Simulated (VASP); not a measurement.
Runs of VASP 6.6.1 on AcAs. The structure is that of space group P6_3/mmc (No. 194), or close to it. The cells are those of the table. 

```tsv
task	cell	k mesh	cutoff (eV)	gap on the mesh (eV)	pressure (GPa)
single point	a = 4.414, b = 4.414, c = 7.774 Å, angles 90.0, 90.0, 120.0°, 4 atoms	8 × 8 × 4	520	none	0.1
relaxation of shape and atoms at fixed volume	relaxed from a = 4.422, b = 4.422, c = 7.755 Å, angles 90.0, 90.0, 120.0°, 4 atoms	8 × 8 × 4	600	none	0.0
single point	a = 4.894, b = 4.894, c = 6.821 Å, angles 90.0, 90.0, 120.0°, 4 atoms	4 × 4 × 4	520	none	(a)
single point	a = 4.416, b = 4.416, c = 7.777 Å, angles 90.0, 90.0, 120.0°, 4 atoms	8 × 8 × 4	520	none	0.0
```

Alike in all rows: level PBEsol; potentials or basis VASP PAW PBE potentials, release 64 (Ac, As); no spin polarisation; smearing gaussian 0.05 eV.

Estimate the missing entries.

(a) -3.4.

Caveats: some runs use coarse meshes; the PAW data sets were made with another functional, which shifts forces and pressure a little; spin-orbit coupling is left out, which moves the levels of the heavy elements.

A k mesh can miss the band edges, and the runs leave out spin-orbit coupling on Ac, As.

A gap of «none» marks levels without a gap at the run's occupations.

Wall time of the runs with 4 atoms in the input: PBEsol single point (3 runs), 50 s to 1.8 min each; PBEsol cell relaxation, 2.2 min. They ran on one MPI rank of Intel Xeon Platinum 8259CL (Skylake/Cascade Lake). Launch command: `mpirun -np 1 vasp_std > vasp.out`. This isn't a like-for-like benchmark. The hosts were shared, so the times are rough.
